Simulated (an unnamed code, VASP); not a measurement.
## AgI: VASP beside the unnamed code

INCAR

```
ALGO = Normal ; EDIFF = 1E-6
ENCUT = 500 ; GGA = PS
GGA_COMPAT = F ; ISIF = 2
ISMEAR = -1 ; LASPH = T
LCHARG = F ; LREAL = F
LWAVE = F ; NBANDS = 26
NELM = 120 ; PREC = Accurate
SIGMA = 0.05
```

The input KPOINTS:

```
k-points
0
Gamma
  5 5 3
```

File POSCAR:

```
AgI
1.0
    4.5900000000      0.0000000000      0.0000000000
   -2.2950000000      3.9750566034      0.0000000000
    0.0000000000      0.0000000000      7.5200000000
I Ag
2 2
Direct
    0.3333333333      0.6666666667      0.5000000000
    0.6666666667      0.3333333333      0.0000000000
    0.3333333333      0.6666666667      0.1300000000
    0.6666666667      0.3333333333      0.6300000000
```

Contents of input.yaml:

```yaml
crystal:
  lattice:
    - [4.59, 0.0, 0.0]
    - [-2.295, 3.9750566034, 0.0]
    - [0.0, 0.0, 7.52]
  atoms:
    - { symbol: I, position: [0.3333333333, 0.6666666667, 0.5] }
    - { symbol: I, position: [0.6666666667, 0.3333333333, 0.0] }
    - { symbol: Ag, position: [0.3333333333, 0.6666666667, 0.13] }
    - { symbol: Ag, position: [0.6666666667, 0.3333333333, 0.63] }
kpoints:
  mp_grid: { grid: [5, 5, 3] }
  band_path:
    path:
      - [0.0, 0.0, 0.0]
      - [0.5, 0.0, 0.0]
      - [0.3333333333, 0.3333333333, 0.0]
      - [0.0, 0.0, 0.0]
      - [0.0, 0.0, 0.5]
      - [0.5, 0.0, 0.5]
      - [0.3333333333, 0.3333333333, 0.5]
      - [0.0, 0.0, 0.5]
    npoints: 10
scf:
  occupations: { method: fermi_dirac, width: 0.05 }
hamiltonian:
  xc: pbesol
  pseudopotentials: { kind: all_electron, lapw: { basis_error: 0.002 } }
output:
  forces: true
  stress: true
  eigenvalues: true
```

Alike in both runs: functional PBEsol; k mesh 5 × 5 × 3; occupations fermi-dirac, width 0.05 eV; no spin polarisation.

```csv
,VASP,unnamed code
version,VASP 6.6.1,unnamed code
potentials or method,"VASP PAW PBE potentials, release 64 (I, Ag), cutoff 500 eV","all-electron LAPW, scalar-relativistic"
task,single point,band structure
```

|  | VASP | unnamed code | unnamed code less VASP |
| --- | --- | --- | --- |
| gap on the k mesh at the Fermi level (eV) | 1.24 | 1.24 | -0.003 |
| least direct gap on the mesh (eV) | 1.24 | 1.24 | -0.003 |
| pressure (GPa) | -0.7 | -0.7 | +0.05 |
| traceless stress, the component that is largest in VASP (GPa) | 0.29 | 0.29 | +0.004 |
| rms of the force components (eV/Å) | 0.044 | 0.044 | +0.0003 |

VASP's potentials were made for PBE, not for PBEsol. Atom by atom the forces differ by 0.000 eV/Å (rms over components). The unnamed code ran all-electron here, and VASP with PAW potentials.

Spin-orbit coupling is off throughout.

How long it took:

|  | VASP | unnamed code |
| --- | --- | --- |
| wall time | not given | 34 s |
| run on | 1 core | 2 threads |
| processor | Intel Xeon Platinum 8375C (Ice Lake) | Arm Neoverse V2 |
| launch command | `mpirun -np 1 vasp_std > vasp.out` | `dft run input.yaml --threads 2 --pin off --max-ram 8192MiB --backend cpu --events-out ev --progress --plain --runs-dir out` |

Each time is that of a single run on a shared host, so it is rough. A time includes anything else that the run computed. The unnamed code was a development build. These times show the scale of the cost.
